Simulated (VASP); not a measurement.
The system is SmNb.

```
CELL_PARAMETERS angstrom
0.00087 -3.50324 0.08247
-7.01839 0.00174 -0.03628
-0.04255 0.19346 -8.24725
ATOMIC_POSITIONS crystal
Sm 0.98844 0.77325 0.18485
Sm 0.97399 0.25318 0.19379
Sm 0.49597 0.47672 0.82963
Sm 0.50620 0.98758 0.82449
Nb 0.04082 0.73523 0.58987
Nb 0.98191 0.25328 0.57203
Nb 0.50490 0.99189 0.41538
Nb 0.50777 0.52887 0.38995
```

| Quantity | Value |
| --- | --- |
| Program | VASP 6.6.1 |
| Task | relaxation of cell and atoms |
| Functional | PBE |
| Potentials or basis | VASP PAW PBE potentials, release 64 (Sm_3, Nb_sv), 4f in core |
| Cutoff | 500 eV |
| k mesh | 6 × 4 × 4 |
| Occupations | gaussian, width 0.2 eV |
| Spin | no spin polarisation |

At the start: pressure 0.6 GPa; volume 25.33 Å³/atom.

Question: How do energy, volume and symmetry change on relaxing?

Answer: Over 22 steps the energy falls by 80.6 meV/atom and the volume is 25.63 Å³/atom (+1.2 %); space group P1 (No. 1, to 0.1 Å) before, P4/nmm (No. 129, to 0.1 Å).

Step by step:
```csv
step,energy change (eV),largest force (eV/Å),pressure (GPa),volume (Å³)
1,0.0000,1.9262,0.63,202.66
2,-0.3516,1.1844,-0.29,205.59
3,-0.4973,0.5413,-0.96,208.83
4,-0.4993,0.4983,-1.03,209.24
5,-0.5539,0.5013,1.05,203.63
6,-0.5540,0.5079,1.14,203.38
7,-0.5950,0.2622,0.44,204.43
8,-0.6024,0.2482,0.01,205.11
9,-0.6136,0.2056,-0.06,205.33
10,-0.6312,0.1352,-0.26,205.98
11,-0.6319,0.1437,-0.30,206.13
12,-0.6360,0.1201,0.47,204.12
13,-0.6362,0.1221,0.34,204.45
14,-0.6405,0.0647,0.12,204.79
15,-0.6411,0.0660,0.00,204.98
16,-0.6422,0.0564,-0.01,205.07
17,-0.6433,0.0434,-0.05,205.27
18,-0.6440,0.0417,0.06,204.99
19,-0.6442,0.0553,0.16,204.71
20,-0.6445,0.0439,0.09,204.86
21,-0.6447,0.0295,-0.03,205.10
22,-0.6448,0.0246,-0.02,205.08
```

Final structure:
```cif
data_structure
_symmetry_space_group_name_H-M 'P 1'
_symmetry_Int_Tables_number 1
_cell_length_a 3.5152
_cell_length_b 7.0228
_cell_length_c 8.3073
_cell_angle_alpha 89.938
_cell_angle_beta 90.047
_cell_angle_gamma 90.007
_cell_volume 205.08
loop_
_atom_site_label
_atom_site_type_symbol
_atom_site_fract_x
_atom_site_fract_y
_atom_site_fract_z
_atom_site_occupancy
Sm1 Sm 0.00095 0.75040 0.17511 1
Sm2 Sm 0.99934 0.25068 0.17482 1
Sm3 Sm 0.50011 0.49963 0.82467 1
Sm4 Sm 0.50078 0.99944 0.82517 1
Nb1 Nb 0.99981 0.74982 0.57778 1
Nb2 Nb 0.99991 0.24957 0.57791 1
Nb3 Nb 0.49926 0.00063 0.42200 1
Nb4 Nb 0.49984 0.49983 0.42254 1
```

Time and hardware: the PBE cell relaxation behind this (8 atoms in its input) took 2 h (wall time) on one MPI rank of Intel Xeon 6975P-C (Granite Rapids). Command: `mpirun -np 1 vasp_std > vasp.out`. The host was shared with other jobs, which can slow a run.
